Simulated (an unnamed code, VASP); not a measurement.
**Two plane-wave programs on Ba**

```
Ba
1.0
     4.44202    0.00000    0.00000
    -2.22101    3.84690    0.00000
     0.00000    0.00000    7.28737
Ba
2
Cartesian
  0.0000 2.5646 1.8218
  2.2210 1.2823 5.4655
```

Alike in both runs: task single point; functional revPBE; k mesh 9 × 9 × 5; occupations fermi-dirac, width 0.1 eV; no spin polarisation.

|  | VASP | unnamed code |
| --- | --- | --- |
| version | VASP 6.6.1 | unnamed code |
| potentials or method | VASP PAW PBE potentials, release 64 (Ba_sv) | plane waves (420 eV) with PAW, scalar-relativistic |
| plane-wave cutoff (eV) | 520 | 420 |
| valence electrons in the cell | 20 | 20 |

The unnamed code gave:

| Quantity | Value |
| --- | --- |
| pressure (GPa) | 0.7 |

Question: What did VASP give for the same quantities?

Answer: Pressure (GPa): 0.8.

VASP's potentials were made for PBE, not for revPBE. The functional is the same, so the differences come from potentials, cutoffs and numerics.

Neither program's run includes spin-orbit coupling.
